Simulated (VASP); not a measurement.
Input of a VASP 6.6.1 run:

Contents of INCAR:

```
PREC     = Accurate       # precision mode
ENCUT    = 600            # plane-wave cutoff, eV
EDIFF    = 1E-6           # SCF threshold, eV
ISMEAR   = 1              # smearing method
SIGMA    = 0.1            # smearing width, eV
LREAL    = False          # projectors in reciprocal space
LASPH    = True           # aspherical terms in the spheres
NELM     = 60             # most SCF steps
ALGO     = Normal         # electronic algorithm
ISIF     = 8              # what is computed and relaxed
LWAVE    = False          # write WAVECAR
LCHARG   = False          # write CHGCAR
GGA      = PE             # functional
IBRION   = 2              # ionic algorithm
NSW      = 80             # ionic steps
EDIFFG   = -0.03          # ionic threshold
```

KPOINTS

```
regular mesh
0
Gamma
  9 9 9
```

Contents of POSCAR:

```
Li
1.0
   -1.7546500000      1.7546500000      1.7546500000
    1.7546500000     -1.7546500000      1.7546500000
    1.7546500000      1.7546500000     -1.7546500000
Li
1
Direct
    0.0000000000      0.0000000000      0.0000000000
```

Potentials or basis: VASP PAW PBE potentials, release 64 (Li_sv).

Launch:

```console
$ cat potpaw_PBE.64/Li_sv/POTCAR > POTCAR
$ mpirun -np 1 vasp_std > vasp.out
```

Q: Predict the relaxed volume.

A: 20.25 Å³/atom.

Q: Estimate the band gap on the k mesh.

A: Zero (an odd number of electrons rules out a gap without spin polarisation).

Q: Predict the relaxed cell.

A: a = 2.974 Å, b = 2.974 Å, c = 2.974 Å, α = 109.47°, β = 109.47°, γ = 109.47°.

Final structure:
```yaml
crystal:
  lattice:
    - [-1.71701, 1.71701, 1.71701]
    - [1.71701, -1.71701, 1.71701]
    - [1.71701, 1.71701, -1.71701]
  atoms:
    - { symbol: Li, position: [0.00000, 0.00000, 0.00000] }
```

Caveat: the cutoff is under 1.25 times the usual one of these potentials, so pressure, stress and relaxed cells hold a basis-set (Pulay) error.

The PBE cell relaxation behind this took 3.8 s (wall time) on one MPI rank of Intel Xeon 8481C. The host was shared with other jobs.
